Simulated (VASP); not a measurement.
# LiH (Fm-3m) in VASP: single point with r2SCAN

Aim: the single point of LiH with r2SCAN.

All numbers are computed with VASP 6.6.1; they aren't measurements. Logs are shortened: lines on timing, memory, paths and dates and some standing lists are left out, and cuts for length are marked.

## 1. The cell of the first run

It takes space group Fm-3m (No. 225, cubic). The conventional cell has a = 4.005 Å, b = 4.005 Å, c = 4.005 Å, α = 90.00°, β = 90.00°, γ = 90.00°. Li (site symmetry m-3m) has 6 H at 2.00 Å within 2.7 Å. H (site symmetry m-3m) has 6 Li at 2.00 Å within 2.7 Å.

## 2. Single point, r2SCAN

POSCAR reads:

```
LiH
1.0
    0.0000000000      2.0023334638      2.0023334638
    2.0023334638      0.0000000000      2.0023334638
    2.0023334638      2.0023334638      0.0000000000
Li H
1 1
Direct
    0.0000000000      0.0000000000      0.0000000000
    0.5000000000      0.5000000000      0.5000000000
```

INCAR.step1 reads:

```
PREC = Accurate
ENCUT = 830
ISMEAR = 0
SIGMA = 0.02
LREAL = False
LASPH = True
NELM = 120
NBANDS = 9
GGA = PE
ALGO = Normal
EDIFF = 1E-5
LWAVE = True
LCHARG = False
GGA_COMPAT = False
```

INCAR.step2 reads:

```
PREC = Accurate
ENCUT = 830
EDIFF = 1E-6
ISMEAR = 0
SIGMA = 0.02
LREAL = False
LASPH = True
NELM = 120
ALGO = Normal
ISIF = 2
LWAVE = False
LCHARG = False
METAGGA = R2SCAN
LMIXTAU = True
NBANDS = 9
ISTART = 1
GGA_COMPAT = False
```

KPOINTS reads:

```
Automatic mesh
0
Gamma
  10 10 10
```

Potentials or basis: VASP PAW PBE potentials, release 64 (Li_sv, H).

Launch:

```console
> cat potpaw_PBE.64/Li_sv/POTCAR potpaw_PBE.64/H/POTCAR > POTCAR
> cp INCAR.step1 INCAR
> mpirun -np 1 vasp_std > vasp.out
> cp INCAR.step2 INCAR
> mpirun -np 1 vasp_std > vasp.out
```

OUTCAR:

```text
PREC = Accurate
   ENCUT = 830
   EDIFF = 1E-6
   ISMEAR = 0
   LREAL = False
   LASPH = True
   NELM = 120
   ISIF = 2
   METAGGA = R2SCAN
   ISTART = 1

 ion  position               nearest neighbor table
   1  0.000  0.000  0.000-
   2  0.500  0.500  0.500-

  LATTYP: Found a face centered cubic cell.
 ALAT       =     4.0046669276

  Lattice vectors:

 A1 = (   0.0000000000,   2.0023334638,   2.0023334638)
 A2 = (   2.0023334638,   0.0000000000,   2.0023334638)
 A3 = (   2.0023334638,   2.0023334638,   0.0000000000)

Analysis of symmetry for initial positions (statically):
=====================================================================
 Subroutine PRICEL returns:
 Original cell was already a primitive cell.

 Routine SETGRP: Setting up the symmetry group for a
 face centered cubic supercell.

 Subroutine GETGRP returns: Found 48 space group operations
 (whereof 48 operations were pure point group operations)
 out of a pool of 48 trial point group operations.

The static configuration has the point symmetry O_h .

Analysis of symmetry for dynamics (positions and initial velocities):
=====================================================================
 Subroutine PRICEL returns:
 Original cell was already a primitive cell.

 Routine SETGRP: Setting up the symmetry group for a
 face centered cubic supercell.

 Subroutine GETGRP returns: Found 48 space group operations
 (whereof 48 operations were pure point group operations)
 out of a pool of 48 trial point group operations.

The dynamic configuration has the point symmetry O_h .

 Subroutine INISYM returns: Found 48 space group operations
 (whereof 48 operations are pure point group operations),
 and found     1 'primitive' translations

----------------------------------------------------------------------------------------

                                     Primitive cell

  volume of cell :      16.0561

  direct lattice vectors                    reciprocal lattice vectors
     0.000000000  2.002333464  2.002333464    -0.249708657  0.249708657  0.249708657
     2.002333464  0.000000000  2.002333464     0.249708657 -0.249708657  0.249708657
     2.002333464  2.002333464  0.000000000     0.249708657  0.249708657 -0.249708657

  length of vectors
     2.831727141  2.831727141  2.831727141     0.432508081  0.432508081  0.432508081

  position of ions in fractional coordinates (direct lattice)
     0.000000000  0.000000000  0.000000000
     0.500000000  0.500000000  0.500000000

  ion indices of the primitive-cell ions
   primitive index   ion index
                 1           1
                 2           2

----------------------------------------------------------------------------------------

 KPOINTS: Automatic mesh

Automatic generation of k-mesh.
 Grid dimensions read from file:
 generate k-points for:   10   10   10

 Generating k-lattice:

  Cartesian coordinates                     Fractional coordinates (reciprocal lattice)
    -0.024970866  0.024970866  0.024970866     0.100000000  0.000000000  0.000000000
     0.024970866 -0.024970866  0.024970866     0.000000000  0.100000000  0.000000000
     0.024970866  0.024970866 -0.024970866     0.000000000  0.000000000  0.100000000

  Length of vectors
     0.043250808  0.043250808  0.043250808

  Shift w.r.t. Gamma in fractional coordinates (k-lattice)
     0.000000000  0.000000000  0.000000000

 Subroutine IBZKPT returns following result:
 ===========================================

 Found     47 irreducible k-points:

 Following reciprocal coordinates:
            Coordinates               Weight
  0.000000  0.000000  0.000000      1.000000
  0.100000  0.000000  0.000000      8.000000
  0.200000  0.000000  0.000000      8.000000
  0.300000  0.000000  0.000000      8.000000
  0.400000  0.000000  0.000000      8.000000
  0.500000  0.000000  0.000000      4.000000
[... 16 lines left out ...]
  0.300000  0.300000  0.000000      6.000000
  0.400000  0.300000  0.000000     24.000000
 [... further k-points ...]
   k-points           NKPTS =     47   k-points in BZ     NKDIM =     47   number of bands    NBANDS=      9
   number of dos      NEDOS =    301   number of ions     NIONS =      2
   total plane-waves  NPLWV =  21952
   dimension x,y,z NGX =    28 NGY =   28 NGZ =   28
   dimension x,y,z NGXF=    56 NGYF=   56 NGZF=   56
   ions per type =               1   1
   NGX,Y,Z   is equivalent  to a cutoff of  16.44, 16.44, 16.44 a.u.
   NGXF,Y,Z  is equivalent  to a cutoff of  32.88, 32.88, 32.88 a.u.
 SYSTEM =  unknown system
   PREC   = accura    normal or accurate (medium, high low for compatibility)
   ISTART =      1    job   : 0-new  1-cont  2-samecut
   ICHARG =      0    charge: 1-file 2-atom 10-const
   ISPIN  =      1    spin polarized calculation?
   LNONCOLLINEAR =      F non collinear calculations
   LSORBIT =      F    spin-orbit coupling
   LASPH  =      T    aspherical Exc in radial PAW
   ENCUT  =  830.0 eV  61.00 Ry    7.81 a.u.   6.65  6.65  6.65*2*pi/ulx,y,z
   NELM   =    120;   NELMIN=  2; NELMDL=  0     # of ELM steps
   EDIFF  = 0.1E-05   stopping-criterion for ELM
   LREAL  =      F    real-space projection
   EDIFFG = 0.1E-04   stopping-criterion for IOM
   NSW    =      0    number of steps for IOM
   IBRION =     -1    ionic relax: 0-MD 1-quasi-New 2-CG
   NFREE  =      0    steps in history (QN), initial steepest desc. (CG)
   ISIF   =      2    stress and relaxation
   ISYM   =      2    0-nonsym 1-usesym 2-fastsym
   POTIM  = 0.5000    time-step for ionic-motion
   TEBEG  =    0.0;   TEEND  =   0.0 temperature during run
   PSTRESS=    0.0 pullay stress
   NELECT =       4.0000    total number of electrons
   NUPDOWN=      -1.0000    fix difference up-down
   EMIN   =  10.00;   EMAX   =-10.00  energy-range for DOS
   EFERMI =   0.00;   METHOD = LEGACY
   ISMEAR =     0;   SIGMA  =   0.02  broadening in eV -4-tet -1-fermi 0-gaus
   EFERMI_NEDOS =   21; number of points for ismear=-14 and -15
   IALGO  =     38    algorithm
   IMIX   =      4    mixing-type and parameters
     AMIX     =   0.40;   BMIX     =  1.00
     AMIX_MAG =   1.60;   BMIX_MAG =  1.00
  volume/ion in A,a.u.               =       8.03        54.18
  Fermi-wavevector in a.u.,A,eV,Ry     =   1.030106  1.946617 14.437381  1.061118
  Thomas-Fermi vector in A             =   2.164187
   LORBIT       =      0    0 simple, 1 ext, 2 COOP (PROOUT), +10 PAW based schemes
   METAGGA = R2SCAN    functional components
   LHFCALC =     F    Hartree Fock is set to
   AEXX    =    0.0000 exact exchange contribution
   IVDW    =     0    specifies the selected vdW correction
   LEPSILON=     F    determine dielectric tensor
   LRPA    =     F    only Hartree local field effects (RPA)
 non-spin polarized calculation
 Gauss-broadening in eV      SIGMA  =   0.02
  energy-cutoff  :      830.00
  volume of cell :       16.06
 maximum number of plane-waves:       893
   NGX = 13   NGY = 13   NGZ = 13

 number of electron       4.0000001 magnetization

 Free energy of the ion-electron system (eV)
  ---------------------------------------------------
  ext. energy  EPLUGINS =         0.00000000
  ---------------------------------------------------
  free energy    TOTEN  =        -6.81892022 eV

  energy without entropy =       -6.81892022  energy(sigma->0) =       -6.81892022

 E-fermi :   0.0549     XC(G=0):  -8.8360

 val. band max:       -0.1780243677   @ k =   0.5000   0.5000   0.0000
 cond. band min:       3.3982811604   @ k =   0.5000   0.5000   0.0000
 fundamental gap:      3.5763055281
 Fermi energy:         0.0548979357

 k-point     1 :       0.0000    0.0000    0.0000
  band No.  band energies     occupation
      1     -45.8919      2.00000
      2      -5.6425      2.00000
      3      17.4753      0.00000
      4      19.2259      0.00000
      5      19.2259      0.00000
      6      19.2259      0.00000
      7      23.6790      0.00000
      8      23.6790      0.00000
      9      23.6790      0.00000

 k-point     2 :       0.1000    0.0000    0.0000
  band No.  band energies     occupation
      1     -45.8875      2.00000
      2      -5.4619      2.00000
      3      15.7063      0.00000
      4      18.2214      0.00000
      5      18.7769      0.00000
      6      18.7769      0.00000
      7      23.4414      0.00000
      8      24.6567      0.00000
      9      24.6567      0.00000

 k-point     3 :       0.2000    0.0000    0.0000
  band No.  band energies     occupation
      1     -45.8763      2.00000
      2      -4.9352      2.00000
      3      12.1756      0.00000
      4      16.8885      0.00000
      5      18.0965      0.00000
      6      18.0965      0.00000
      7      24.4381      0.00000
      8      24.4381      0.00000
      9      24.4868      0.00000

 k-point     4 :       0.3000    0.0000    0.0000
  band No.  band energies     occupation
      1     -45.8623      2.00000
      2      -4.1290      2.00000
      3       8.8783      0.00000
      4      15.7647      0.00000
      5      17.7339      0.00000
      6      17.7339      0.00000
      7      22.1322      0.00000
      8      22.1322      0.00000
      9      26.1883      0.00000
[... 205 lines left out ...]
 k-point    22 :      -0.2000    0.2000    0.0000
  band No.  band energies     occupation
      1     -45.8576      2.00000
      2      -3.7828      2.00000
      3      10.2368      0.00000
      4      10.3721      0.00000
      5      17.3939      0.00000
      6      18.3507      0.00000
      7      22.7640      0.00000
      8      25.5001      0.00000
      9      26.7938      0.00000

 k-point    23 :       0.3000    0.3000    0.0000
  band No.  band energies     occupation
      1     -45.8531      2.00000
      2      -3.3621      2.00000
      3       9.1501      0.00000
      4      13.0766      0.00000
      5      13.0766      0.00000
      6      16.4240      0.00000
      7      19.1554      0.00000
      8      30.0145      0.00000
      9      33.0779      0.00000

 k-point    24 :       0.4000    0.3000    0.0000
  band No.  band energies     occupation
      1     -45.8443      2.00000
      2      -2.4573      2.00000
      3       7.1734      0.00000
      4      11.2309      0.00000
      5      12.6113      0.00000
      6      17.3168      0.00000
      7      19.1843      0.00000
      8      31.0970      0.00000
      9      31.7556      0.00000

 [... further k-points ...]

------------------------ aborting loop because EDIFF is reached ----------------------------------------

  FORCE on cell =-STRESS in cart. coord.  units (eV):
  Direction    XX          YY          ZZ          XY          YZ          ZX
  --------------------------------------------------------------------------------------
  -------------------------------------------------------------------------------------
  Total       -0.0013347     -0.0013347     -0.0013347     -0.0000000      0.0000000      0.0000000
  in kB       -0.1331830     -0.1331830     -0.1331830     -0.0000000      0.0000000      0.0000000
  external PRESSURE =      -0.1331830 kB  Pullay stress =       0.0000000 kB

 VOLUME and BASIS-vectors are now :
 -----------------------------------------------------------------------------
  energy-cutoff  :      830.00
  volume of cell :       16.06
      direct lattice vectors                 reciprocal lattice vectors
     0.000000000  2.002333464  2.002333464    -0.249708657  0.249708657  0.249708657
     2.002333464  0.000000000  2.002333464     0.249708657 -0.249708657  0.249708657
     2.002333464  2.002333464  0.000000000     0.249708657  0.249708657 -0.249708657

 POSITION                                       TOTAL-FORCE (eV/Angst)
 -----------------------------------------------------------------------------------
      0.00000      0.00000      0.00000        -0.000000     -0.000000     -0.000000
      2.00233      2.00233      2.00233         0.000000      0.000000      0.000000
 -----------------------------------------------------------------------------------
    total drift:                                0.000000      0.000000      0.000000

  FREE ENERGIE OF THE ION-ELECTRON SYSTEM (eV)
  ---------------------------------------------------
  free  energy   TOTEN  =        -6.8189202157 eV

  energy  without entropy=       -6.8189202157  energy(sigma->0) =       -6.81892022
```

It took 94 s on 1 thread of Intel Xeon 8481C, shared host; peak memory 0.16 GiB.

What came out:

* Free energy: -6.8189 eV
* Pressure: 0.0 GPa
* Band gap on the k mesh: 3.58 eV

Caveat: the PAW data sets were made with another functional, which shifts forces and pressure a little.
